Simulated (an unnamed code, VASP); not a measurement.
**Two plane-wave programs on TiSi2**

```
CELL_PARAMETERS angstrom
0.00000 4.24334 4.17792
2.43961 0.00000 4.17792
2.43961 4.24334 0.00000
ATOMIC_POSITIONS crystal
Ti 0.00000 0.00000 0.00000
Ti 0.25000 0.25000 0.25000
Si 0.66790 0.66790 0.33210
Si 0.33210 0.33210 0.66790
Si 0.58210 0.58210 0.91790
Si 0.91790 0.91790 0.58210
```

Alike in both runs: task single point; functional r2SCAN; k mesh 6 × 6 × 6; occupations gaussian, width 0.1 eV; no spin polarisation.

|  | VASP | unnamed code |
| --- | --- | --- |
| version | VASP 6.6.1 | unnamed code |
| potentials or method | VASP PAW PBE potentials, release 64 (Ti_sv, Si) | scalar-relativistic, plane waves, PAW |
| plane-wave cutoff (eV) | 550 | 500 |
| valence electrons in the cell | 40 | 40 |

|  | VASP | unnamed code | unnamed code less VASP |
| --- | --- | --- | --- |
| gap on the k mesh at the Fermi level (eV) | none | none | - |
| pressure (GPa) | -3.6 | -3.9 | -0.29 |
| traceless stress, the component that is largest in VASP (GPa) | 2.39 | 2.45 | +0.056 |
| rms of the force components (eV/Å) | 0.092 | 0.089 | -0.0032 |

VASP's potentials were made for PBE, not for r2SCAN. Atom by atom the forces differ by 0.003 eV/Å (rms over components). A gap of «none» marks a metal or a gap that the smearing closes. The functional is the same, so the differences come from potentials, cutoffs and numerics.

Time and hardware:

|  | VASP | unnamed code |
| --- | --- | --- |
| wall time | not given | 16 s |
| run on | 1 core | 2 threads |
| processor | Intel Xeon 8259CL | Intel Xeon at 2.5 GHz (Skylake/Cascade Lake) |
| launch command | `mpirun -np 1 vasp_std > vasp.out` | `dft run input.yaml --threads 2 --pin off --max-ram 5120MiB --backend cpu --events-out ev --progress --plain --runs-dir out` |

Each run was timed once on a shared host, so it is rough. A time includes anything else that the run computed. The unnamed code was a development build.
